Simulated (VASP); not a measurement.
# AlN (Cm) in VASP: further runs, part 2 of 2

VASP 6.6.1. Earlier steps stand in the parts before.

## Step 4: Single point, PBEsol (atom 1 (Al) moved by -0.504 Å along [1 1 0] and -0.378 Å along [0 0 1])

INCAR reads:

```
PREC = Accurate
ENCUT = 520
EDIFF = 1E-6
ISMEAR = 0
SIGMA = 0.05
LREAL = F
LASPH = T
NELM = 60
ALGO = Normal
ISIF = 2
LWAVE = F
LCHARG = F
GGA = PS
NBANDS = 26
```

KPOINTS reads:

```
regular mesh
0
Gamma
  6 6 6
```

POSCAR reads:

```
AlN
1.0
    4.3771405283      0.0000000000      0.0000000000
    0.0000000000     -4.3771405283      0.0000000000
    0.0000000000      0.0000000000     -4.3771405283
Al N
4 4
Direct
   -0.0814188659      0.0863577483     -0.0814188659
    0.5000000000      0.5000000000      0.0000000000
    0.5000000000      0.0000000000      0.5000000000
    0.0000000000      0.5000000000      0.5000000000
    0.7500000000      0.7500000000      0.7500000000
    0.2500000000      0.2500000000      0.7500000000
    0.2500000000      0.7500000000      0.2500000000
    0.7500000000      0.2500000000      0.2500000000
```

Command:

```sh
cat potpaw_PBE.64/Al/POTCAR potpaw_PBE.64/N/POTCAR > POTCAR
mpirun -np 1 vasp_std > vasp.out
```

It took 2.7 min on 1 thread of Intel Xeon Platinum 8375C at 2.90GHz (Ice Lake), shared host; peak memory 0.26 GiB.

It converged, with:

| Quantity | Value |
| --- | --- |
| Free energy | -60.0024 eV |
| Pressure | 5.8 GPa |
| Largest force | 6.158 eV/Å |
| Band gap on the k mesh | zero (bands 16 and 17 overlap by 0.10 eV) |

Forces in eV/Å, atoms in the order of the input:
```
Al   3.318  3.988 -3.318
Al  -2.019 -2.084 -1.344
Al  -1.972  1.388  1.972
Al   1.344 -2.084  2.019
N   -0.659  0.347  0.659
N    0.683 -0.845  0.833
N    0.138  0.133 -0.138
N   -0.833 -0.845 -0.683
```

Stress tensor (GPa, compression positive):
```
 6.12 -0.30  1.08
-0.30  5.02  0.30
 1.08  0.30  6.12
```

Levels at points of the mesh, in eV from the Fermi level:
| k point | band 13 | band 14 | band 15 | band 16 | band 17 | band 18 | band 19 | band 20 |
| --- | --- | --- | --- | --- | --- | --- | --- | --- |
| (0.00, 0.00, 0.00) | -2.70 | -0.92 | -0.92 | -0.66 | -0.02 | 2.99 | 3.03 | 3.37 |
| (0.50, 0.00, 0.00) | -2.68 | -2.64 | -1.47 | -0.80 | 2.09 | 5.33 | 5.57 | 5.67 |
| (0.00, 0.50, 0.00) | -2.71 | -2.67 | -1.45 | -0.78 | 2.12 | 5.36 | 5.59 | 5.62 |
| (0.50, 0.50, 0.00) | -2.24 | -1.79 | -1.16 | -0.47 | 3.76 | 6.23 | 6.98 | 7.35 |
| (0.50, 0.00, 0.50) | -2.24 | -1.84 | -1.14 | -0.44 | 3.75 | 6.23 | 6.99 | 7.30 |
| (0.50, 0.50, 0.50) | -1.69 | -0.90 | -0.89 | 0.08 | 5.05 | 5.06 | 5.22 | 5.97 |

Caveat: the cell differs from its parent crystal (atom 1 (Al) moved by -0.504 Å along [1 1 0] and -0.378 Å along [0 0 1]); the cell stands under pressure; semilocal functionals underestimate gaps, and a narrow one can read as zero; the PAW data sets were made with another functional, which shifts forces and pressure a little.

## Step 5: Single point, PBEsol (atom 1 (Al) moved by -0.630 Å along [1 1 0] and -0.504 Å along [0 0 1])

INCAR reads:

```
SYSTEM = AlN
PREC     = Accurate       ! precision mode
ENCUT    = 520            ! plane-wave cutoff, eV
EDIFF    = 1E-6           ! SCF threshold, eV
ISMEAR   = 0              ! smearing method
SIGMA    = 0.05           ! smearing width, eV
LREAL    = .FALSE.        ! projectors in reciprocal space
LASPH    = .TRUE.         ! aspherical terms in the spheres
NELM     = 100            ! most SCF steps
ALGO     = Normal         ! electronic algorithm
ISIF     = 2              ! what is computed and relaxed
LWAVE    = .FALSE.        ! write WAVECAR
LCHARG   = .FALSE.        ! write CHGCAR
GGA      = PS             ! functional
NBANDS   = 26             ! bands
```

KPOINTS reads:

```
Automatic mesh
0
G
  6 6 6
  0 0 0
```

POSCAR, as its differences from that of step 4:

```diff
@@ -8,3 +8,3 @@
 Direct
-   -0.0814188659      0.0863577483     -0.0814188659
+   -0.1017735824      0.1151436644     -0.1017735824
     0.5000000000      0.5000000000      0.0000000000
```

Potentials or basis: VASP PAW PBE potentials, release 64 (Al, N).

Command:

```sh
cat potpaw_PBE.64/Al/POTCAR potpaw_PBE.64/N/POTCAR > POTCAR
mpirun -np 1 vasp_std > vasp.out
```

OUTCAR:

```text
SYSTEM = AlN
   PREC = Accurate
   ENCUT = 520
   EDIFF = 1E-6
   ISMEAR = 0
   LREAL = .FALSE.
   LASPH = .TRUE.
   NELM = 100
   ISIF = 2
   GGA = PS

 ion  position               nearest neighbor table
   1  0.898  0.115  0.898-   6 1.77   8 1.77   5 1.84   4 2.46   2 2.46   3 2.52   4 3.16   2 3.16
                             3 3.20   3 3.20   4 3.24   2 3.24
   2  0.500  0.500  0.000-   5 1.90   6 1.90   7 1.90   8 1.90   1 2.46   3 3.10   4 3.10   3 3.10
                             4 3.10   3 3.10   3 3.10   4 3.10   4 3.10   1 3.16   1 3.24
   3  0.500  0.000  0.500-   5 1.90   6 1.90   7 1.90   8 1.90   1 2.52   2 3.10   4 3.10   2 3.10
                             2 3.10   4 3.10   2 3.10   4 3.10   4 3.10   1 3.20   1 3.20
   4  0.000  0.500  0.500-   5 1.90   6 1.90   7 1.90   8 1.90   1 2.46   2 3.10   3 3.10   2 3.10
                             3 3.10   2 3.10   3 3.10   2 3.10   3 3.10   1 3.16   1 3.24
   5  0.750  0.750  0.750-   1 1.84   2 1.90   3 1.90   4 1.90
   6  0.250  0.250  0.750-   1 1.77   2 1.90   3 1.90   4 1.90
   7  0.250  0.750  0.250-   2 1.90   3 1.90   4 1.90
   8  0.750  0.250  0.250-   1 1.77   2 1.90   3 1.90   4 1.90

  LATTYP: Found a simple cubic cell.
 ALAT       =     4.3771405283

  Lattice vectors:

 A1 = (   4.3771405283,   0.0000000000,   0.0000000000)
 A2 = (   0.0000000000,  -4.3771405283,   0.0000000000)
 A3 = (   0.0000000000,   0.0000000000,  -4.3771405283)

Analysis of symmetry for initial positions (statically):
=====================================================================
 Subroutine PRICEL returns:
 Original cell was already a primitive cell.

 Routine SETGRP: Setting up the symmetry group for a
 simple cubic supercell.

 Subroutine GETGRP returns: Found  2 space group operations
 (whereof  2 operations were pure point group operations)
 out of a pool of 48 trial point group operations.

The static configuration has the point symmetry C_1h.

Analysis of symmetry for dynamics (positions and initial velocities):
=====================================================================
 Subroutine PRICEL returns:
 Original cell was already a primitive cell.

 Routine SETGRP: Setting up the symmetry group for a
 simple cubic supercell.

 Subroutine GETGRP returns: Found  2 space group operations
 (whereof  2 operations were pure point group operations)
 out of a pool of 48 trial point group operations.

The dynamic configuration has the point symmetry C_1h.

 Subroutine INISYM returns: Found  2 space group operations
 (whereof  2 operations are pure point group operations),
 and found     1 'primitive' translations

----------------------------------------------------------------------------------------

                                     Primitive cell

  volume of cell :      83.8632

  direct lattice vectors                    reciprocal lattice vectors
     4.377140528  0.000000000  0.000000000     0.228459652  0.000000000  0.000000000
     0.000000000 -4.377140528  0.000000000     0.000000000 -0.228459652  0.000000000
     0.000000000  0.000000000 -4.377140528     0.000000000  0.000000000 -0.228459652

  length of vectors
     4.377140528  4.377140528  4.377140528     0.228459652  0.228459652  0.228459652

  position of ions in fractional coordinates (direct lattice)
     0.898226418  0.115143664  0.898226418
     0.500000000  0.500000000  0.000000000
[... 45 lines left out ...]
            Coordinates               Weight
  0.000000  0.000000  0.000000      1.000000
  0.166667  0.000000  0.000000      4.000000
  0.000000  0.166667  0.000000      2.000000
  0.333333  0.000000  0.000000      4.000000
  0.000000  0.333333  0.000000      2.000000
  0.500000  0.000000  0.000000      2.000000
[... 16 lines left out ...]
 -0.333333  0.333333  0.000000      4.000000
 -0.333333  0.000000  0.333333      2.000000
 [... further k-points ...]
   k-points           NKPTS =     68   k-points in BZ     NKDIM =     68   number of bands    NBANDS=     26
   number of dos      NEDOS =    301   number of ions     NIONS =      8
   total plane-waves  NPLWV =  46656
   dimension x,y,z NGX =    36 NGY =   36 NGZ =   36
   dimension x,y,z NGXF=    72 NGYF=   72 NGZF=   72
   ions per type =               4   4
   NGX,Y,Z   is equivalent  to a cutoff of  13.67, 13.67, 13.67 a.u.
   NGXF,Y,Z  is equivalent  to a cutoff of  27.35, 27.35, 27.35 a.u.
 SYSTEM =  AlN
   PREC   = accura    normal or accurate (medium, high low for compatibility)
   ISTART =      0    job   : 0-new  1-cont  2-samecut
   ICHARG =      2    charge: 1-file 2-atom 10-const
   ISPIN  =      1    spin polarized calculation?
   LNONCOLLINEAR =      F non collinear calculations
   LSORBIT =      F    spin-orbit coupling
   LASPH  =      T    aspherical Exc in radial PAW
   ENCUT  =  520.0 eV  38.22 Ry    6.18 a.u.   8.14  8.14  8.14*2*pi/ulx,y,z
   NELM   =    100;   NELMIN=  2; NELMDL= -5     # of ELM steps
   EDIFF  = 0.1E-05   stopping-criterion for ELM
   LREAL  =      F    real-space projection
[... 7 lines left out ...]
   TEBEG  =    0.0;   TEEND  =   0.0 temperature during run
   PSTRESS=    0.0 pullay stress
   NELECT =      32.0000    total number of electrons
   NUPDOWN=      -1.0000    fix difference up-down
   EMIN   =  10.00;   EMAX   =-10.00  energy-range for DOS
   EFERMI =   0.00;   METHOD = LEGACY
   ISMEAR =     0;   SIGMA  =   0.05  broadening in eV -4-tet -1-fermi 0-gaus
   EFERMI_NEDOS =   21; number of points for ismear=-14 and -15
   IALGO  =     38    algorithm
   IMIX   =      4    mixing-type and parameters
     AMIX     =   0.40;   BMIX     =  1.00
     AMIX_MAG =   1.60;   BMIX_MAG =  1.00
  volume/ion in A,a.u.               =      10.48        70.74
  Fermi-wavevector in a.u.,A,eV,Ry     =   1.187411  2.243881 19.183459  1.409944
  Thomas-Fermi vector in A             =   2.323563
   LORBIT       =      0    0 simple, 1 ext, 2 COOP (PROOUT), +10 PAW based schemes
   GGA     = PS    functional components
   LHFCALC =     F    Hartree Fock is set to
   AEXX    =    0.0000 exact exchange contribution
   IVDW    =     0    specifies the selected vdW correction
   LEPSILON=     F    determine dielectric tensor
   LRPA    =     F    only Hartree local field effects (RPA)
 non-spin polarized calculation
 Gauss-broadening in eV      SIGMA  =   0.05
  energy-cutoff  :      520.00
  volume of cell :       83.86
 maximum number of plane-waves:      2301
 NGX is ok and might be reduce to    36

 number of electron      31.9999993 magnetization

 Free energy of the ion-electron system (eV)
  ---------------------------------------------------
  ext. energy  EPLUGINS =         0.00000000
  ---------------------------------------------------
  free energy    TOTEN  =       -58.86508751 eV

  energy without entropy =      -58.86256395  energy(sigma->0) =      -58.86382573

 E-fermi :   6.9187     XC(G=0): -11.0958

 val. band max:        6.9018662715   @ k =   0.1667   0.1667   0.0000
 cond. band min:       6.9240921898   @ k =   0.5000   0.5000   0.3333
 fundamental gap:      0.0222259184
 Fermi energy:         6.9187486807

 k-point     1 :       0.0000    0.0000    0.0000
  band No.  band energies     occupation
      1      -9.5344      2.00000
      2      -7.1326      2.00000
      3      -6.9975      2.00000
      4      -5.3526      2.00000
      5       0.2191      2.00000
      6       0.2251      2.00000
[... 685 lines left out ...]
     25      16.6307      0.00000
     26      16.9202      0.00000

 [... further k-points ...]

------------------------ aborting loop because EDIFF is reached ----------------------------------------

  FORCE on cell =-STRESS in cart. coord.  units (eV):
  Direction    XX          YY          ZZ          XY          YZ          ZX
  --------------------------------------------------------------------------------------
  -------------------------------------------------------------------------------------
  Total        4.5399866      2.8595770      4.5399866      0.3457910     -0.3457910      0.7271868
  in kB       86.7348596     54.6312205     86.7348596      6.6062172     -6.6062165     13.8926509
  external PRESSURE =      76.0336466 kB  Pullay stress =       0.0000000 kB

 VOLUME and BASIS-vectors are now :
 -----------------------------------------------------------------------------
  energy-cutoff  :      520.00
  volume of cell :       83.86
      direct lattice vectors                 reciprocal lattice vectors
     4.377140528  0.000000000  0.000000000     0.228459652  0.000000000  0.000000000
     0.000000000 -4.377140528  0.000000000     0.000000000 -0.228459652  0.000000000
     0.000000000  0.000000000 -4.377140528     0.000000000  0.000000000 -0.228459652

 POSITION                                       TOTAL-FORCE (eV/Angst)
 -----------------------------------------------------------------------------------
      3.93166     -0.50400     -3.93166         3.246190      4.875286     -3.246190
      2.18857     -2.18857      0.00000        -2.513854     -2.633263     -1.491323
      2.18857      0.00000     -2.18857        -2.299788      1.557911      2.299788
      0.00000     -2.18857     -2.18857         1.491323     -2.633263      2.513854
      3.28286     -3.28286     -3.28286        -0.437152      0.044722      0.437152
      1.09429     -1.09429     -3.28286         0.882683     -0.833649      0.815489
      1.09429     -3.28286     -1.09429         0.446087      0.455905     -0.446087
      3.28286     -1.09429     -1.09429        -0.815489     -0.833649     -0.882683
 -----------------------------------------------------------------------------------
    total drift:                               -0.000027     -0.000217      0.000027

  FREE ENERGIE OF THE ION-ELECTRON SYSTEM (eV)
  ---------------------------------------------------
  free  energy   TOTEN  =       -58.8650875072 eV

  energy  without entropy=      -58.8625639487  energy(sigma->0) =      -58.86382573
```

It took 2.8 min on 1 thread of Intel Xeon Platinum 8375C at 2.90GHz (Ice Lake), shared host; peak memory 0.26 GiB.

What came out:

| Property | Result |
| --- | --- |
| Free energy | -58.8651 eV |
| Pressure | 7.6 GPa |
| Largest force | 6.697 eV/Å |
| Band gap on the k mesh | zero (bands 16 and 17 overlap by 0.36 eV) |

Forces on the atoms (eV/Å):
```
Al   3.246  4.875 -3.246
Al  -2.514 -2.633 -1.491
Al  -2.300  1.558  2.300
Al   1.491 -2.633  2.514
N   -0.437  0.045  0.437
N    0.883 -0.834  0.815
N    0.446  0.456 -0.446
N   -0.815 -0.834 -0.883
```

Caveat: the cell differs from its parent crystal (atom 1 (Al) moved by -0.630 Å along [1 1 0] and -0.504 Å along [0 0 1]); the cell stands under pressure; semilocal functionals underestimate gaps, and a narrow one can read as zero; the PAW data sets were made with another functional, which shifts forces and pressure a little.

## Step 6: The runs side by side

```tsv
cell	gap on the mesh (eV)	pressure (GPa)	largest force (eV/Å)
as given, atomic positions A	none	5.2	6.18
as given, atomic positions B	none	7.0	6.63
as given, atomic positions C	none	5.8	6.16
as given, atomic positions D	none	7.6	6.70
```

Alike in all rows: task single point; level PBEsol; potentials or basis VASP PAW PBE potentials, release 64 (Al, N); no spin polarisation; k mesh 6 × 6 × 6; cutoff (eV) 520; smearing gaussian 0.05 eV.

Caveats: the cell stands under pressure; semilocal functionals underestimate gaps, and a narrow one can read as zero; the PAW data sets were made with another functional, which shifts forces and pressure a little.

Total energies depend on the potentials used, so only differences within one code and one set of settings carry meaning.

The gap in the log of VASP goes by the Fermi energy; the results here count the filled bands.